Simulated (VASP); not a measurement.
Input of a VASP 6.6.1 run:

Contents of INCAR:

```
  PREC = Accurate
  ENCUT = 520
  EDIFF = 1E-6
  ISMEAR = 0
  SIGMA = 0.05
  LREAL = False
  LASPH = True
  NELM = 100
  ALGO = Normal
  ISIF = 2
  LWAVE = False
  LCHARG = False
  GGA = PS
  NBANDS = 26
```

KPOINTS

```
regular mesh
0
Gamma
  4 4 4
```

The input POSCAR:

```
HgTe
1.0
    2.9925180000     -3.4669290000      0.0000000000
    2.9925180000      3.4669290000      0.0000000000
    0.0000000000      0.0000000000      5.7981570000
Hg Te
2 2
Direct
    0.6498880000      0.3522110000      0.2496230000
    0.3403010000      0.6576590000      0.7548350000
    0.2171920000      0.7869520000      0.2560250000
    0.7922270000      0.2265680000      0.7529870000
```

Potentials or basis: VASP PAW PBE potentials, release 64 (Hg, Te).

Launch:

```bash
$ cat potpaw_PBE.64/Hg/POTCAR potpaw_PBE.64/Te/POTCAR > POTCAR
$ mpirun -np 1 vasp_std > vasp.out
```

**Question.** Predict the band gap on the k mesh.

**Answer.** Zero (bands 18 and 19 overlap by 1.99 eV).

**Question.** Estimate the largest force.

**Answer.** 0.224 eV/Å.

Forces in eV/Å, atoms in the order of the input:
```
Hg   0.008 -0.036  0.028
Hg   0.117 -0.028  0.000
Te   0.051 -0.076 -0.027
Te  -0.175  0.140 -0.002
```

Caveat: the PAW data sets were made with another functional, which shifts forces and pressure a little; spin-orbit coupling is left out, which moves the levels of the heavy elements.

Timing: the PBEsol single point behind this (4 atoms in its input) took 76 s on one MPI rank of Intel Xeon 6975P-C (Granite Rapids). The host was shared, so the time is rough.
